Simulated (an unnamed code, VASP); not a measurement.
SiGe: VASP beside the unnamed code

File INCAR:

```
SYSTEM = SiGe
ALGO = Normal
EDIFF = 1E-6
ENCUT = 520
GGA = PS
ISIF = 2
ISMEAR = 0
LASPH = .True.
LCHARG = .False.
LREAL = .False.
LWAVE = .False.
NBANDS = 26
NELM = 100
PREC = Accurate
SIGMA = 0.03
```

KPOINTS

```
k-points
0
Gamma
  12 12 6
  0 0 0
```

POSCAR

```
SiGe
1.0
    3.9686298291      0.0000000000      0.0000000000
   -1.9843149145      3.4369342502      0.0000000000
    0.0000000000      0.0000000000      6.5557570282
Si Ge
2 2
Direct
    0.6666666667      0.3333333333      0.8745463082
    0.3333333333      0.6666666667      0.3745463082
    0.6666666667      0.3333333333      0.5159730348
    0.3333333333      0.6666666667      0.0159730348
```

Input for the unnamed code:

```yaml
crystal:
  lattice:
    - [3.9686298291, 0.0, 0.0]
    - [-1.9843149145, 3.4369342502, 0.0]
    - [0.0, 0.0, 6.5557570282]
  atoms:
    - { symbol: Si, position: [0.6666666667, 0.3333333333, 0.8745463082] }
    - { symbol: Si, position: [0.3333333333, 0.6666666667, 0.3745463082] }
    - { symbol: Ge, position: [0.6666666667, 0.3333333333, 0.5159730348] }
    - { symbol: Ge, position: [0.3333333333, 0.6666666667, 0.0159730348] }
basis:
  ecutwfc: 420
kpoints:
  mp_grid: { grid: [12, 12, 6] }
hamiltonian:
  xc: pbesol
  pseudopotentials: { kind: paw, paw: { folder: soft_1 } }
scf:
  occupations: { method: gaussian, width: 0.03 }
output:
  forces: true
  stress: true
  eigenvalues: true
```

Alike in both runs: task single point; functional PBEsol; k mesh 12 × 12 × 6; occupations gaussian, width 0.03 eV; no spin polarisation.

|  | VASP | unnamed code |
| --- | --- | --- |
| version | VASP 6.6.1 | unnamed code |
| potentials or method | VASP PAW PBE potentials, release 64 (Si, Ge_d) | scalar-relativistic, plane waves, PAW |
| plane-wave cutoff (eV) | 520 | 420 |
| valence electrons in the cell | 36 | 36 |

The unnamed code gave:

```
gap on the k mesh at the Fermi level (eV)                     : none
pressure (GPa)                                                : -3.6
traceless stress, the component that is largest in VASP (GPa) : 3.30
rms of the force components (eV/Å)                            : 0.740
```

Task: What did VASP give for the same quantities?

Result: gap on the k mesh at the Fermi level (eV): none; pressure (GPa): -3.6; traceless stress, the component that is largest in VASP (GPa): 3.28; rms of the force components (eV/Å): 0.739.

VASP's potentials were made for PBE, not for PBEsol, and the unnamed code warns of the same on its side. Atom by atom the forces differ by 0.001 eV/Å (rms over components). A gap of «none» marks a metal or a gap that the smearing closes. With one functional, cell and mesh, what is left measures potentials, basis and numerics.

Cost of the runs:

- unnamed code: 13 s of wall time on 1 thread of an Intel Xeon Platinum 8259CL (Skylake/Cascade Lake), started by `dft run input.yaml --threads 1 --pin off --max-ram 2048MiB --backend cpu --events-out ev --progress --plain --runs-dir out`.

Each time is that of a single run on a shared host, so it is rough. A run may also have computed things that aren't shown. The unnamed code was a development build. These times show the scale of the cost.
